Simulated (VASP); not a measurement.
Si, 1 atom in the cell. It takes space group Pm-3m (No. 221, cubic). Conventional cell: a = 2.570 Å, b = 2.570 Å, c = 2.570 Å, α = 90.00°, β = 90.00°, γ = 90.00°. Within 3.4 Å of Si (site symmetry m-3m) lie 6 Si at 2.57 Å. This isn't the form of Si at room conditions, which is diamond.

* Program: VASP 6.6.1
* Task: relaxation of cell and atoms
* Functional: PBE
* Potentials or basis: VASP PAW PBE potentials, release 64 (Si)
* Cutoff: 600 eV
* k mesh: 18 × 18 × 18
* Occupations: methfessel-paxton, width 0.05 eV
* Spin: no spin polarisation
* Target pressure: 10 GPa
* Dipole correction: no
* Further INCAR settings: ALGO = Normal; EDIFF = 1e-06; IBRION = 2; EDIFFG = -0.02; NSW = 80; ISIF = 3

Potentials or basis: VASP PAW PBE potentials, release 64 (Si).

The run is started by

```bash
$ cat potpaw_PBE.64/Si/POTCAR > POTCAR
$ mpirun -np 1 vasp_std > vasp.out
```

Hardware: 1 thread of AMD EPYC 7R13 Processor (Zen 3), with other jobs on the host.

Task: Estimate the wall time of this run.

Result: Wall time 40 s on 1 thread of AMD EPYC 7R13 Processor (Zen 3), on a shared host, peak memory 0.12 GiB. Counts: scf iterations 29, k points 220, ion steps 4.
